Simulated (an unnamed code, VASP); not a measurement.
**BiB2P in VASP and in the unnamed code**

The input POSCAR:

```
BiB2P
1.0
    3.5695126253      0.0000000000      0.0000000000
    0.0000000000      3.5695126253      0.0000000000
    0.0000000000      0.0000000000      5.1846944622
P B Bi
1 2 1
Direct
    0.0000000000      0.0000000000      0.0000000000
    0.0000000000      0.5000000000      0.7953522909
    0.5000000000      0.0000000000      0.2046477091
    0.5000000000      0.5000000000      0.5000000000
```

File INCAR.step1:

```
SYSTEM = BiB2P
PREC     = Accurate       ! precision mode
ENCUT    = 520            ! plane-wave cutoff, eV
ISMEAR   = -1             ! smearing method
SIGMA    = 0.02           ! smearing width, eV
LREAL    = .False.        ! projectors in reciprocal space
LASPH    = .True.         ! aspherical terms in the spheres
NELM     = 80             ! most SCF steps
NBANDS   = 21             ! bands
GGA      = PE             ! functional
ALGO     = Normal         ! electronic algorithm
EDIFF    = 1E-4           ! SCF threshold, eV
LWAVE    = .True.         ! write WAVECAR
LCHARG   = .False.        ! write CHGCAR
```

File INCAR.step2:

```
SYSTEM = BiB2P
PREC     = Accurate       ! precision mode
ENCUT    = 520            ! plane-wave cutoff, eV
EDIFF    = 1E-6           ! SCF threshold, eV
ISMEAR   = -1             ! smearing method
SIGMA    = 0.02           ! smearing width, eV
LREAL    = .False.        ! projectors in reciprocal space
LASPH    = .True.         ! aspherical terms in the spheres
NELM     = 80             ! most SCF steps
ALGO     = Normal         ! electronic algorithm
ISIF     = 2              ! what is computed and relaxed
LWAVE    = .False.        ! write WAVECAR
LCHARG   = .True.         ! write CHGCAR
METAGGA  = R2SCAN         ! meta-GGA
LMIXTAU  = .True.       
LELF     = .True.         ! ELF
LVHAR    = .True.       
NBANDS   = 21             ! bands
ISTART   = 1
```

KPOINTS

```
regular mesh
0
Gamma
  6 6 4
  0 0 0
```

Input for the unnamed code:

```yaml
crystal:
  lattice:
    - [3.5695126253, 0.0, 0.0]
    - [0.0, 3.5695126253, 0.0]
    - [0.0, 0.0, 5.1846944622]
  atoms:
    - { symbol: P, position: [0.0, 0.0, 0.0] }
    - { symbol: B, position: [0.0, 0.5, 0.7953522909] }
    - { symbol: Bi, position: [0.5, 0.5, 0.5] }
    - { symbol: B, position: [0.5, 0.0, 0.2046477091] }
kpoints:
  mp_grid: { grid: [6, 6, 4] }
hamiltonian:
  xc: r2scan
scf:
  occupations: { method: fermi_dirac, width: 0.02 }
  n_extra_bands: 5
output:
  forces: true
  stress: true
  eigenvalues: true
```

Alike in both runs: task single point; functional r2SCAN; k mesh 6 × 6 × 4; occupations fermi-dirac, width 0.02 eV; no spin polarisation.

|  | VASP | unnamed code |
| --- | --- | --- |
| version | VASP 6.6.1 | unnamed code |
| potentials or method | VASP PAW PBE potentials, release 64 (P, B, Bi_d) | plane waves, PAW |
| plane-wave cutoff (eV) | 520 | 500 |
| valence electrons in the cell | 26 | 26 |

The unnamed code gave:

| Quantity | Value |
| --- | --- |
| pressure (GPa) | -6.1 |
| rms of the force components (eV/Å) | 0.047 |

Which values does VASP return?

Pressure (GPa): -6.3; rms of the force components (eV/Å): 0.042.

VASP's potentials were made for PBE, not for r2SCAN.

Neither program's run includes spin-orbit coupling.

How long it took:

|  | VASP | unnamed code |
| --- | --- | --- |
| wall time | not given | 4.7 s |
| run on | 1 core | 2 threads |
| processor | Intel Xeon 6975P-C (Granite Rapids) | Intel Xeon Platinum 8375C (Ice Lake) |
| launch command | `mpirun -np 1 vasp_std > vasp.out` | `dft run input.yaml --threads 2 --pin off --max-ram 2764MiB --backend cpu --events-out ev --progress --plain --runs-dir out` |

Each run was timed once on a shared host, so it is rough. A time includes anything else that the run computed. The unnamed code was a development build. These times show the scale of the cost.
